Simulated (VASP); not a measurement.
# AsP (C2/m) in VASP: single point with LDA

Aim: the single point of AsP with LDA.

Program: VASP 6.6.1. These are calculated values, not measurements. Logs are shortened: lines on timing, memory, paths and dates and some standing lists are left out, and cuts for length are marked.

**1. The cell of the first run**

Symmetry: C2/m, No. 12, monoclinic system. Conventional cell: a = 11.301 Å, b = 3.513 Å, c = 4.651 Å, α = 90.00°, β = 92.29°, γ = 90.00°. Within 2.9 Å of P (site symmetry m) lie 1 P at 2.22 Å and 2 As at 2.38 Å. As (site symmetry m) has 2 P at 2.38 Å and 1 As at 2.54 Å within 3.1 Å.

**2. Single point, LDA**

Contents of INCAR:

```
SYSTEM = AsP
  PREC = Accurate
  ENCUT = 500
  EDIFF = 1E-6
  ISMEAR = 0
  SIGMA = 0.01
  LREAL = .FALSE.
  LASPH = .TRUE.
  NELM = 120
  ALGO = Normal
  ISIF = 2
  LWAVE = .FALSE.
  LCHARG = .FALSE.
  NBANDS = 18
  GGA_COMPAT = .FALSE.
```

Contents of KPOINTS:

```
Automatic mesh
0
G
  6 6 4
  0 0 0
```

Contents of POSCAR:

```
AsP
1.0
    5.6504800000     -1.7566600000      0.0000000000
    5.6504800000      1.7566600000      0.0000000000
   -0.1858800000      0.0000000000      4.6476500000
P As
2 2
Direct
    0.0947000000      0.0947000000      0.0728700000
    0.9053000000      0.9053000000      0.9271300000
    0.3943400000      0.3943400000      0.5823200000
    0.6056600000      0.6056600000      0.4176800000
```

Potentials or basis: VASP PAW LDA potentials, release 64 (P, As).

Started as:

```console
$ cat potpaw_LDA.64/P/POTCAR potpaw_LDA.64/As/POTCAR > POTCAR
$ mpirun -np 1 vasp_std > vasp.out
```

OUTCAR:

```text
SYSTEM = AsP
   PREC = Accurate
   ENCUT = 500
   EDIFF = 1E-6
   ISMEAR = 0
   LREAL = .FALSE.
   LASPH = .TRUE.
   NELM = 120
   ISIF = 2

 ion  position               nearest neighbor table
   1  0.095  0.095  0.073-   2 2.22   4 2.38   4 2.38
   2  0.905  0.905  0.927-   1 2.22   3 2.38   3 2.38
   3  0.394  0.394  0.582-   2 2.38   2 2.38   4 2.54
   4  0.606  0.606  0.418-   1 2.38   1 2.38   3 2.54

  LATTYP: Found a base centered monoclinic cell.
 ALAT       =    11.3009600000
 B/A-ratio  =     0.3108868627
 C/A-ratio  =     0.4115903069
 COS(beta)  =    -0.0399624575

  Lattice vectors:

 A1 = (   5.6504800000,  -1.7566600000,   0.0000000000)
 A2 = (   5.6504800000,   1.7566600000,   0.0000000000)
 A3 = (  -0.1858800000,   0.0000000000,   4.6476500000)

Analysis of symmetry for initial positions (statically):
=====================================================================
 Subroutine PRICEL returns:
 Original cell was already a primitive cell.

 Routine SETGRP: Setting up the symmetry group for a
 base centered monoclinic supercell.

 Subroutine GETGRP returns: Found  4 space group operations
 (whereof  4 operations were pure point group operations)
 out of a pool of  4 trial point group operations.

The static configuration has the point symmetry C_2h.

Analysis of symmetry for dynamics (positions and initial velocities):
=====================================================================
 Subroutine PRICEL returns:
 Original cell was already a primitive cell.

 Routine SETGRP: Setting up the symmetry group for a
 base centered monoclinic supercell.

 Subroutine GETGRP returns: Found  4 space group operations
 (whereof  4 operations were pure point group operations)
 out of a pool of  4 trial point group operations.

The dynamic configuration has the point symmetry C_2h.

 Subroutine INISYM returns: Found  4 space group operations
 (whereof  4 operations are pure point group operations),
 and found     1 'primitive' translations

----------------------------------------------------------------------------------------

                                     Primitive cell

  volume of cell :      92.2649

  direct lattice vectors                    reciprocal lattice vectors
     5.650480000 -1.756660000  0.000000000     0.088488058 -0.284631061  0.003539027
     5.650480000  1.756660000  0.000000000     0.088488058  0.284631061  0.003539027
    -0.185880000  0.000000000  4.647650000     0.000000000  0.000000000  0.215162501

  length of vectors
     5.917244172  5.917244172  4.651365595     0.298089755  0.298089755  0.215162501

  position of ions in fractional coordinates (direct lattice)
     0.094700000  0.094700000  0.072870000
     0.905300000  0.905300000  0.927130000
     0.394340000  0.394340000  0.582320000
     0.605660000  0.605660000  0.417680000

  ion indices of the primitive-cell ions
   primitive index   ion index
                 1           1
                 2           2
                 3           3
                 4           4

----------------------------------------------------------------------------------------

 KPOINTS: Automatic mesh

Automatic generation of k-mesh.
 Grid dimensions read from file:
 generate k-points for:    6    6    4

 Generating k-lattice:

  Cartesian coordinates                     Fractional coordinates (reciprocal lattice)
     0.014748010 -0.047438510  0.000589838     0.166666667  0.000000000 -0.000000000
     0.014748010  0.047438510  0.000589838     0.000000000  0.166666667 -0.000000000
     0.000000000  0.000000000  0.053790625     0.000000000  0.000000000  0.250000000

  Length of vectors
     0.049681626  0.049681626  0.053790625

  Shift w.r.t. Gamma in fractional coordinates (k-lattice)
     0.000000000  0.000000000  0.000000000

 Subroutine IBZKPT returns following result:
 ===========================================

 Found     47 irreducible k-points:

 Following reciprocal coordinates:
            Coordinates               Weight
  0.000000  0.000000  0.000000      1.000000
  0.166667  0.000000  0.000000      4.000000
  0.333333 -0.000000  0.000000      4.000000
  0.500000  0.000000  0.000000      2.000000
  0.166667  0.166667  0.000000      2.000000
  0.333333  0.166667  0.000000      4.000000
[... 16 lines left out ...]
 -0.333333  0.166667  0.250000      4.000000
 -0.166667  0.166667  0.250000      4.000000
 [... further k-points ...]
   k-points           NKPTS =     47   k-points in BZ     NKDIM =     47   number of bands    NBANDS=     18
   number of dos      NEDOS =    301   number of ions     NIONS =      4
   total plane-waves  NPLWV =  82944
   dimension x,y,z NGX =    48 NGY =   48 NGZ =   36
   dimension x,y,z NGXF=    96 NGYF=   96 NGZF=   72
   ions per type =               2   2
   NGX,Y,Z   is equivalent  to a cutoff of  13.49, 13.49, 12.87 a.u.
   NGXF,Y,Z  is equivalent  to a cutoff of  26.97, 26.97, 25.73 a.u.
 SYSTEM =  AsP
   PREC   = accura    normal or accurate (medium, high low for compatibility)
   ISTART =      0    job   : 0-new  1-cont  2-samecut
   ICHARG =      2    charge: 1-file 2-atom 10-const
   ISPIN  =      1    spin polarized calculation?
   LNONCOLLINEAR =      F non collinear calculations
   LSORBIT =      F    spin-orbit coupling
   LASPH  =      T    aspherical Exc in radial PAW
   ENCUT  =  500.0 eV  36.75 Ry    6.06 a.u.  10.79 10.79  8.48*2*pi/ulx,y,z
   NELM   =    120;   NELMIN=  2; NELMDL= -5     # of ELM steps
   EDIFF  = 0.1E-05   stopping-criterion for ELM
   LREAL  =      F    real-space projection
   EDIFFG = 0.1E-04   stopping-criterion for IOM
   NSW    =      0    number of steps for IOM
   IBRION =     -1    ionic relax: 0-MD 1-quasi-New 2-CG
   NFREE  =      0    steps in history (QN), initial steepest desc. (CG)
   ISIF   =      2    stress and relaxation
   ISYM   =      2    0-nonsym 1-usesym 2-fastsym
   POTIM  = 0.5000    time-step for ionic-motion
   TEBEG  =    0.0;   TEEND  =   0.0 temperature during run
   PSTRESS=    0.0 pullay stress
   NELECT =      20.0000    total number of electrons
   NUPDOWN=      -1.0000    fix difference up-down
   EMIN   =  10.00;   EMAX   =-10.00  energy-range for DOS
   EFERMI =   0.00;   METHOD = LEGACY
   ISMEAR =     0;   SIGMA  =   0.01  broadening in eV -4-tet -1-fermi 0-gaus
   EFERMI_NEDOS =   21; number of points for ismear=-14 and -15
   IALGO  =     38    algorithm
   IMIX   =      4    mixing-type and parameters
     AMIX     =   0.40;   BMIX     =  1.00
     AMIX_MAG =   1.60;   BMIX_MAG =  1.00
  volume/ion in A,a.u.               =      23.07       155.66
  Fermi-wavevector in a.u.,A,eV,Ry     =   0.983421  1.858396 13.158415  0.967116
  Thomas-Fermi vector in A             =   2.114577
   LORBIT       =      0    0 simple, 1 ext, 2 COOP (PROOUT), +10 PAW based schemes
   GGA     = CA    functional components
   LHFCALC =     F    Hartree Fock is set to
   AEXX    =    0.0000 exact exchange contribution
   IVDW    =     0    specifies the selected vdW correction
   LEPSILON=     F    determine dielectric tensor
   LRPA    =     F    only Hartree local field effects (RPA)
 non-spin polarized calculation
 Gauss-broadening in eV      SIGMA  =   0.01
  energy-cutoff  :      500.00
  volume of cell :       92.26
 maximum number of plane-waves:      2368
 NGX is ok and might be reduce to    48

 number of electron      20.0000000 magnetization

 Free energy of the ion-electron system (eV)
  ---------------------------------------------------
  ext. energy  EPLUGINS =         0.00000000
  ---------------------------------------------------
  free energy    TOTEN  =       -22.42757468 eV

  energy without entropy =      -22.42757182  energy(sigma->0) =      -22.42757325

 E-fermi :   4.5284     XC(G=0):  -9.4969

 val. band max:        4.5102172293   @ k =   0.5000   0.5000   0.0000
 cond. band min:       4.5466011988   @ k =   0.5000   0.5000   0.0000
 fundamental gap:      0.0363839696
 Fermi energy:         4.5284092158

 k-point     1 :       0.0000    0.0000    0.0000
  band No.  band energies     occupation
      1     -10.3472      2.00000
      2      -7.7886      2.00000
      3      -5.1419      2.00000
      4      -1.3659      2.00000
      5      -1.0713      2.00000
      6       0.2318      2.00000
[... 10 lines left out ...]
     17      11.7230      0.00000
     18      11.9076      0.00000

 k-point     2 :       0.1667    0.0000    0.0000
  band No.  band energies     occupation
      1     -10.0474      2.00000
      2      -7.5133      2.00000
      3      -5.3667      2.00000
      4      -1.7082      2.00000
      5      -1.1128      2.00000
      6       0.1379      2.00000
[... 10 lines left out ...]
     17      10.0906      0.00000
     18      11.3484      0.00000

 k-point     3 :       0.3333   -0.0000    0.0000
  band No.  band energies     occupation
      1      -9.1730      2.00000
      2      -6.7017      2.00000
      3      -6.3323      2.00000
      4      -3.4157      2.00000
      5      -0.7163      2.00000
      6      -0.1477      2.00000
[... 10 lines left out ...]
     17      11.2122      0.00000
     18      11.3389      0.00000

 k-point     4 :       0.5000    0.0000    0.0000
  band No.  band energies     occupation
      1      -7.8335      2.00000
      2      -7.8244      2.00000
      3      -5.7018      2.00000
      4      -4.8388      2.00000
      5      -0.3596      2.00000
      6       0.1809      2.00000
[... 375 lines left out ...]
      4      -3.6438      2.00000
      5      -1.2175      2.00000
      6      -0.3199      2.00000
[... 10 lines left out ...]
     17      10.1835      0.00000
     18      11.4978      0.00000

 k-point    23 :      -0.3333    0.1667    0.2500
  band No.  band energies     occupation
      1      -7.7359      2.00000
      2      -7.6427      2.00000
      3      -5.7748      2.00000
      4      -4.8649      2.00000
      5      -0.7195      2.00000
      6      -0.4180      2.00000
[... 10 lines left out ...]
     17      10.3269      0.00000
     18      11.2841      0.00000

 k-point    24 :      -0.1667    0.1667    0.2500
  band No.  band energies     occupation
      1      -8.9354      2.00000
      2      -7.2914      2.00000
      3      -5.6697      2.00000
      4      -3.7038      2.00000
      5      -1.0596      2.00000
      6      -0.3774      2.00000
[... 10 lines left out ...]
     17      11.1868      0.00000
     18      11.5906      0.00000

 [... further k-points ...]
[... 5 lines left out ...]
  --------------------------------------------------------------------------------------
  -------------------------------------------------------------------------------------
  Total       -1.6696375     -2.3372777     -2.5887049      0.0000000      0.0000000     -0.0297717
  in kB      -28.9932109    -40.5867639    -44.9527907      0.0000000      0.0000000     -0.5169846
  external PRESSURE =     -38.1775885 kB  Pullay stress =       0.0000000 kB

 VOLUME and BASIS-vectors are now :
 -----------------------------------------------------------------------------
  energy-cutoff  :      500.00
  volume of cell :       92.26
      direct lattice vectors                 reciprocal lattice vectors
     5.650480000 -1.756660000  0.000000000     0.088488058 -0.284631061  0.003539027
     5.650480000  1.756660000  0.000000000     0.088488058  0.284631061  0.003539027
    -0.185880000  0.000000000  4.647650000     0.000000000  0.000000000  0.215162501

 POSITION                                       TOTAL-FORCE (eV/Angst)
 -----------------------------------------------------------------------------------
      1.05666      0.00000      0.33867        -0.023876      0.000000      0.057229
     10.05842      0.00000      4.30898         0.023876      0.000000     -0.057229
      4.34818      0.00000      2.70642         0.077748      0.000000      0.096731
      6.76690      0.00000      1.94123        -0.077748      0.000000     -0.096731
 -----------------------------------------------------------------------------------
    total drift:                                0.000000      0.000000     -0.000000

  FREE ENERGIE OF THE ION-ELECTRON SYSTEM (eV)
  ---------------------------------------------------
  free  energy   TOTEN  =       -22.4275746835 eV

  energy  without entropy=      -22.4275718206  energy(sigma->0) =      -22.42757325
```

Wall time 92 s (1 thread of Intel Xeon 8481C, shared host); peak memory 0.25 GiB.

Results:

```yaml
Free_energy: -22.4276 eV
Pressure: -3.8 GPa
Largest_force: 0.124 eV/Å
Band_gap_on_the_k_mesh: 0.04 eV
```

Forces on the atoms (eV/Å):
```
P   -0.024  0.000  0.057
P    0.024  0.000 -0.057
As   0.078  0.000  0.097
As  -0.078  0.000 -0.097
```

Levels at points of the mesh, in eV from the valence-band top:
| k point | band 7 | band 8 | band 9 | band 10 | band 11 | band 12 | band 13 | band 14 |
| --- | --- | --- | --- | --- | --- | --- | --- | --- |
| (0.00, 0.00, 0.00) | -3.37 | -2.37 | -1.91 | -1.10 | 1.08 | 1.43 | 2.05 | 2.84 |
| (0.50, 0.00, 0.00) | -3.11 | -2.72 | -2.62 | -2.07 | 0.68 | 0.85 | 1.30 | 1.47 |
| (0.50, 0.50, 0.00) | -3.51 | -1.66 | -1.40 | 0.00 | 0.04 | 1.27 | 2.04 | 2.64 |
| (0.00, 0.00, 0.50) | -2.75 | -2.26 | -1.41 | -0.82 | 0.96 | 1.31 | 2.44 | 2.82 |
| (0.50, 0.00, 0.50) | -5.01 | -4.56 | -1.81 | -1.58 | 1.53 | 2.11 | 3.60 | 3.80 |
| (0.50, 0.50, 0.50) | -2.34 | -2.07 | -1.56 | -1.44 | 1.18 | 1.60 | 2.06 | 2.22 |

Caveat: the cell stands under tension; semilocal functionals underestimate gaps, and a narrow one can read as zero. A k mesh can miss the band edges.
